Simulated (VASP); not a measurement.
# BaZrO3 (Pm-3m) in VASP: notebook

BaZrO3 is run at these levels: LDA; tasks: single point.

Program: VASP 6.6.1. These are calculated values, not measurements. Logs are shortened: lines on timing, memory, paths and dates and some standing lists are left out, and cuts for length are marked.

## Step 1: The cell of the first run

Symmetry: Pm-3m, No. 221, cubic system. Conventional cell: a = 4.112 Å, b = 4.112 Å, c = 4.112 Å, α = 90.00°, β = 90.00°, γ = 90.00°. Ba (site symmetry m-3m) has 12 O at 2.91 Å and 8 Zr at 3.56 Å within 3.8 Å. Zr (site symmetry m-3m) has 6 O at 2.06 Å within 2.7 Å. Within 2.7 Å of O (site symmetry 4/mmm) lie 2 Zr at 2.06 Å.

## Step 2: Single point, LDA

The input, INCAR:

```
SYSTEM = BaZrO3
  PREC = Accurate
  ENCUT = 1340
  EDIFF = 1E-6
  ISMEAR = 0
  SIGMA = 0.01
  LREAL = .FALSE.
  LASPH = .TRUE.
  NELM = 120
  ALGO = Normal
  ISIF = 2
  LWAVE = .FALSE.
  LCHARG = .TRUE.
  GGA = CA
  LELF = .TRUE.
  LVHAR = .TRUE.
  NBANDS = 28
  GGA_COMPAT = .FALSE.
```

The input, KPOINTS:

```
regular mesh
0
G
  3 3 3
  0 0 0
```

The input, POSCAR:

```
BaZrO3
1.0
    4.1120179588      0.0000000000      0.0000000000
    0.0000000000      4.1120179588      0.0000000000
    0.0000000000      0.0000000000      4.1120179588
Ba Zr O
1 1 3
Direct
    0.0000000000      0.0000000000      0.0000000000
    0.5000000000      0.5000000000      0.5000000000
    0.0000000000      0.5000000000      0.5000000000
    0.5000000000      0.0000000000      0.5000000000
    0.5000000000      0.5000000000      0.0000000000
```

Potentials or basis: VASP PAW LDA potentials, release 64 (Ba_sv, Zr_sv, O_h).

Run with:

```
$ cat potpaw_LDA.64/Ba_sv/POTCAR potpaw_LDA.64/Zr_sv/POTCAR potpaw_LDA.64/O_h/POTCAR > POTCAR
$ mpirun -np 1 vasp_std > vasp.out
```

OUTCAR:

```text
SYSTEM = BaZrO3
   PREC = Accurate
   ENCUT = 1340
   EDIFF = 1E-6
   ISMEAR = 0
   LREAL = .FALSE.
   LASPH = .TRUE.
   NELM = 120
   ISIF = 2
   GGA = CA

 ion  position               nearest neighbor table
   1  0.000  0.000  0.000-   3 2.91   4 2.91   5 2.91   3 2.91   4 2.91   3 2.91   5 2.91   3 2.91
                             4 2.91   5 2.91   4 2.91   5 2.91   2 3.56   2 3.56   2 3.56   2 3.56
   2  0.500  0.500  0.500-   3 2.06   4 2.06   5 2.06   5 2.06   4 2.06   3 2.06   1 3.56   1 3.56
                             1 3.56   1 3.56   1 3.56   1 3.56   1 3.56   1 3.56
   3  0.000  0.500  0.500-   2 2.06   2 2.06   1 2.91   1 2.91   1 2.91   1 2.91
   4  0.500  0.000  0.500-   2 2.06   2 2.06   1 2.91   1 2.91   1 2.91   1 2.91
   5  0.500  0.500  0.000-   2 2.06   2 2.06   1 2.91   1 2.91   1 2.91   1 2.91

  LATTYP: Found a simple cubic cell.
 ALAT       =     4.1120179588

  Lattice vectors:

 A1 = (   4.1120179588,   0.0000000000,   0.0000000000)
 A2 = (   0.0000000000,   4.1120179588,   0.0000000000)
 A3 = (   0.0000000000,   0.0000000000,   4.1120179588)

Analysis of symmetry for initial positions (statically):
=====================================================================
 Subroutine PRICEL returns:
 Original cell was already a primitive cell.

 Routine SETGRP: Setting up the symmetry group for a
 simple cubic supercell.

 Subroutine GETGRP returns: Found 48 space group operations
 (whereof 48 operations were pure point group operations)
 out of a pool of 48 trial point group operations.

The static configuration has the point symmetry O_h .

Analysis of symmetry for dynamics (positions and initial velocities):
=====================================================================
 Subroutine PRICEL returns:
 Original cell was already a primitive cell.

 Routine SETGRP: Setting up the symmetry group for a
 simple cubic supercell.

 Subroutine GETGRP returns: Found 48 space group operations
 (whereof 48 operations were pure point group operations)
 out of a pool of 48 trial point group operations.

The dynamic configuration has the point symmetry O_h .

 Subroutine INISYM returns: Found 48 space group operations
 (whereof 48 operations are pure point group operations),
 and found     1 'primitive' translations

----------------------------------------------------------------------------------------

                                     Primitive cell

  volume of cell :      69.5288

  direct lattice vectors                    reciprocal lattice vectors
     4.112017959  0.000000000  0.000000000     0.243189599  0.000000000  0.000000000
     0.000000000  4.112017959  0.000000000     0.000000000  0.243189599  0.000000000
     0.000000000  0.000000000  4.112017959     0.000000000  0.000000000  0.243189599

  length of vectors
     4.112017959  4.112017959  4.112017959     0.243189599  0.243189599  0.243189599

  position of ions in fractional coordinates (direct lattice)
     0.000000000  0.000000000  0.000000000
     0.500000000  0.500000000  0.500000000
     0.000000000  0.500000000  0.500000000
     0.500000000  0.000000000  0.500000000
     0.500000000  0.500000000  0.000000000

  ion indices of the primitive-cell ions
   primitive index   ion index
                 1           1
                 2           2
                 3           3
                 4           4
                 5           5

----------------------------------------------------------------------------------------

 KPOINTS: regular mesh

Automatic generation of k-mesh.
 Grid dimensions read from file:
 generate k-points for:    3    3    3

 Generating k-lattice:

  Cartesian coordinates                     Fractional coordinates (reciprocal lattice)
     0.081063200  0.000000000  0.000000000     0.333333333  0.000000000  0.000000000
     0.000000000  0.081063200  0.000000000     0.000000000  0.333333333  0.000000000
     0.000000000  0.000000000  0.081063200     0.000000000  0.000000000  0.333333333

  Length of vectors
     0.081063200  0.081063200  0.081063200

  Shift w.r.t. Gamma in fractional coordinates (k-lattice)
     0.000000000  0.000000000  0.000000000

 Subroutine IBZKPT returns following result:
 ===========================================

 Found      4 irreducible k-points:

 Following reciprocal coordinates:
            Coordinates               Weight
  0.000000  0.000000  0.000000      1.000000
  0.333333  0.000000  0.000000      6.000000
  0.333333  0.333333  0.000000     12.000000
  0.333333  0.333333  0.333333      8.000000
   k-points           NKPTS =      4   k-points in BZ     NKDIM =      4   number of bands    NBANDS=     28
   number of dos      NEDOS =    301   number of ions     NIONS =      5
   total plane-waves  NPLWV = 125000
   dimension x,y,z NGX =    50 NGY =   50 NGZ =   50
   dimension x,y,z NGXF=   100 NGYF=  100 NGZF=  100
   ions per type =               1   1   3
   NGX,Y,Z   is equivalent  to a cutoff of  20.21, 20.21, 20.21 a.u.
   NGXF,Y,Z  is equivalent  to a cutoff of  40.43, 40.43, 40.43 a.u.
 SYSTEM =  BaZrO3
   PREC   = accura    normal or accurate (medium, high low for compatibility)
   ISTART =      0    job   : 0-new  1-cont  2-samecut
   ICHARG =      2    charge: 1-file 2-atom 10-const
   ISPIN  =      1    spin polarized calculation?
   LNONCOLLINEAR =      F non collinear calculations
   LSORBIT =      F    spin-orbit coupling
   LASPH  =      T    aspherical Exc in radial PAW
   ENCUT  = 1340.0 eV  98.49 Ry    9.92 a.u.  12.27 12.27 12.27*2*pi/ulx,y,z
   NELM   =    120;   NELMIN=  2; NELMDL= -5     # of ELM steps
   EDIFF  = 0.1E-05   stopping-criterion for ELM
   LREAL  =      F    real-space projection
   EDIFFG = 0.1E-04   stopping-criterion for IOM
   NSW    =      0    number of steps for IOM
   IBRION =     -1    ionic relax: 0-MD 1-quasi-New 2-CG
   NFREE  =      0    steps in history (QN), initial steepest desc. (CG)
   ISIF   =      2    stress and relaxation
   ISYM   =      2    0-nonsym 1-usesym 2-fastsym
   POTIM  = 0.5000    time-step for ionic-motion
   TEBEG  =    0.0;   TEEND  =   0.0 temperature during run
   PSTRESS=    0.0 pullay stress
   NELECT =      40.0000    total number of electrons
   NUPDOWN=      -1.0000    fix difference up-down
   EMIN   =  10.00;   EMAX   =-10.00  energy-range for DOS
   EFERMI =   0.00;   METHOD = LEGACY
   ISMEAR =     0;   SIGMA  =   0.01  broadening in eV -4-tet -1-fermi 0-gaus
   EFERMI_NEDOS =   21; number of points for ismear=-14 and -15
   IALGO  =     38    algorithm
   IMIX   =      4    mixing-type and parameters
     AMIX     =   0.40;   BMIX     =  1.00
     AMIX_MAG =   1.60;   BMIX_MAG =  1.00
  volume/ion in A,a.u.               =      13.91        93.84
  Fermi-wavevector in a.u.,A,eV,Ry     =   1.361570  2.572993 25.223454  1.853872
  Thomas-Fermi vector in A             =   2.488134
   LORBIT       =      0    0 simple, 1 ext, 2 COOP (PROOUT), +10 PAW based schemes
   GGA     = CA    functional components
   LHFCALC =     F    Hartree Fock is set to
   AEXX    =    0.0000 exact exchange contribution
   IVDW    =     0    specifies the selected vdW correction
   LEPSILON=     F    determine dielectric tensor
   LRPA    =     F    only Hartree local field effects (RPA)
 non-spin polarized calculation
 Gauss-broadening in eV      SIGMA  =   0.01
  energy-cutoff  :     1340.00
  volume of cell :       69.53
 maximum number of plane-waves:      7809
 NGX is ok and might be reduce to    50
   NGX = 25   NGY = 25   NGZ = 25

 number of electron      39.9999998 magnetization

 Free energy of the ion-electron system (eV)
  ---------------------------------------------------
  ext. energy  EPLUGINS =         0.00000000
  ---------------------------------------------------
  free energy    TOTEN  =       -45.64231244 eV

  energy without entropy =      -45.64231244  energy(sigma->0) =      -45.64231244

 E-fermi :   4.2850     XC(G=0): -11.5263

 val. band max:        4.1087733376   @ k =   0.0000   0.0000   0.0000
 cond. band min:       7.3995539396   @ k =   0.0000   0.0000   0.0000
 fundamental gap:      3.2907806020
 Fermi energy:         4.2849544833

 k-point     1 :       0.0000    0.0000    0.0000
  band No.  band energies     occupation
      1     -42.1172      2.00000
      2     -20.7354      2.00000
      3     -20.5383      2.00000
      4     -20.5383      2.00000
      5     -20.5383      2.00000
      6     -11.8997      2.00000
      7     -11.6502      2.00000
      8     -11.6502      2.00000
      9      -5.9197      2.00000
     10      -5.9197      2.00000
     11      -5.9197      2.00000
     12       2.8937      2.00000
     13       2.8937      2.00000
     14       2.8937      2.00000
     15       3.1535      2.00000
     16       3.1535      2.00000
     17       3.1535      2.00000
     18       4.1088      2.00000
     19       4.1088      2.00000
     20       4.1088      2.00000
     21       7.3996      0.00000
     22       7.3996      0.00000
     23       7.3996      0.00000
     24       8.8198      0.00000
     25       8.8198      0.00000
     26      10.4906      0.00000
     27      12.3303      0.00000
     28      12.3303      0.00000

 k-point     2 :       0.3333    0.0000    0.0000
  band No.  band energies     occupation
      1     -42.1136      2.00000
      2     -20.9921      2.00000
      3     -20.5308      2.00000
      4     -20.5308      2.00000
      5     -20.4564      2.00000
      6     -12.0936      2.00000
      7     -11.6261      2.00000
      8     -10.7783      2.00000
      9      -5.8565      2.00000
     10      -5.8565      2.00000
     11      -5.6945      2.00000
     12       1.1372      2.00000
     13       2.3998      2.00000
     14       2.3998      2.00000
     15       2.5265      2.00000
     16       2.5427      2.00000
     17       2.5427      2.00000
     18       2.6001      2.00000
     19       3.9331      2.00000
     20       3.9331      2.00000
     21       7.7578      0.00000
     22       9.4505      0.00000
     23       9.4505      0.00000
     24      10.2766      0.00000
     25      10.4410      0.00000
     26      12.0532      0.00000
     27      12.3359      0.00000
     28      12.5682      0.00000

 k-point     3 :       0.3333    0.3333    0.0000
  band No.  band energies     occupation
      1     -42.1101      2.00000
      2     -20.9031      2.00000
      3     -20.7776      2.00000
      4     -20.5238      2.00000
      5     -20.5018      2.00000
      6     -11.8566      2.00000
      7     -10.9095      2.00000
      8     -10.8846      2.00000
      9      -5.9851      2.00000
     10      -5.8036      2.00000
     11      -5.7491      2.00000
     12       0.7331      2.00000
     13       1.0238      2.00000
     14       1.1535      2.00000
     15       1.8852      2.00000
     16       1.9684      2.00000
     17       2.8240      2.00000
     18       3.2466      2.00000
     19       3.6964      2.00000
     20       3.9089      2.00000
     21       9.5867      0.00000
     22       9.5954      0.00000
     23       9.9379      0.00000
     24      11.6458      0.00000
     25      11.7920      0.00000
     26      12.1855      0.00000
     27      12.8059      0.00000
     28      13.4820      0.00000

 k-point     4 :       0.3333    0.3333    0.3333
  band No.  band energies     occupation
      1     -42.1066      2.00000
      2     -20.8270      2.00000
      3     -20.7676      2.00000
      4     -20.7676      2.00000
      5     -20.5361      2.00000
      6     -11.0050      2.00000
      7     -10.8003      2.00000
      8     -10.8003      2.00000
      9      -6.2955      2.00000
     10      -6.2955      2.00000
     11      -5.9288      2.00000
     12       0.9662      2.00000
     13       1.0158      2.00000
     14       1.0158      2.00000
     15       1.5121      2.00000
     16       1.6904      2.00000
     17       1.6904      2.00000
     18       3.7150      2.00000
     19       3.7150      2.00000
     20       3.9470      2.00000
     21      10.2236      0.00000
     22      10.2236      0.00000
     23      10.3453      0.00000
     24      11.8240      0.00000
     25      11.9676      0.00000
     26      11.9676      0.00000
     27      12.8176      0.00000
     28      12.8176      0.00000

------------------------ aborting loop because EDIFF is reached ----------------------------------------

  FORCE on cell =-STRESS in cart. coord.  units (eV):
  Direction    XX          YY          ZZ          XY          YZ          ZX
  --------------------------------------------------------------------------------------
  -------------------------------------------------------------------------------------
  Total        2.8191407      2.8191407      2.8191407     -0.0000000     -0.0000000      0.0000000
  in kB       64.9624385     64.9624385     64.9624385     -0.0000000     -0.0000000      0.0000000
  external PRESSURE =      64.9624385 kB  Pullay stress =       0.0000000 kB

 VOLUME and BASIS-vectors are now :
 -----------------------------------------------------------------------------
  energy-cutoff  :     1340.00
  volume of cell :       69.53
      direct lattice vectors                 reciprocal lattice vectors
     4.112017959  0.000000000  0.000000000     0.243189599  0.000000000  0.000000000
     0.000000000  4.112017959  0.000000000     0.000000000  0.243189599  0.000000000
     0.000000000  0.000000000  4.112017959     0.000000000  0.000000000  0.243189599

 POSITION                                       TOTAL-FORCE (eV/Angst)
 -----------------------------------------------------------------------------------
      0.00000      0.00000      0.00000         0.000000      0.000000      0.000000
      2.05601      2.05601      2.05601         0.000000      0.000000      0.000000
      0.00000      2.05601      2.05601         0.000000      0.000000      0.000000
      2.05601      0.00000      2.05601         0.000000      0.000000      0.000000
      2.05601      2.05601      0.00000         0.000000      0.000000      0.000000
 -----------------------------------------------------------------------------------
    total drift:                                0.000000     -0.000000      0.000000

  FREE ENERGIE OF THE ION-ELECTRON SYSTEM (eV)
  ---------------------------------------------------
  free  energy   TOTEN  =       -45.6423124383 eV

  energy  without entropy=      -45.6423124383  energy(sigma->0) =      -45.64231244
```

Run time: 62 s. Hardware: 1 thread of Intel Xeon Platinum 8259CL at 2.50GHz (Skylake/Cascade Lake), shared host; peak memory 0.29 GiB.

What came out:

* Free energy: -45.6423 eV
* Pressure: 6.5 GPa
* Band gap on the k mesh: 3.29 eV

Levels at points of the mesh, in eV from the valence-band top:
```tsv
k point	band 16	band 17	band 18	band 19	band 20	band 21	band 22	band 23	band 24	band 25
(0.00, 0.00, 0.00)	-0.96	-0.96	0.00	0.00	0.00	3.29	3.29	3.29	4.71	4.71
```

Caveat: the k points lie up to 0.51 Å⁻¹ apart; spin-orbit coupling is left out, which moves the levels of the heavy elements; an odd mesh through Γ misses points on the zone boundary, where band edges can lie.

[end of part 1 of 2]
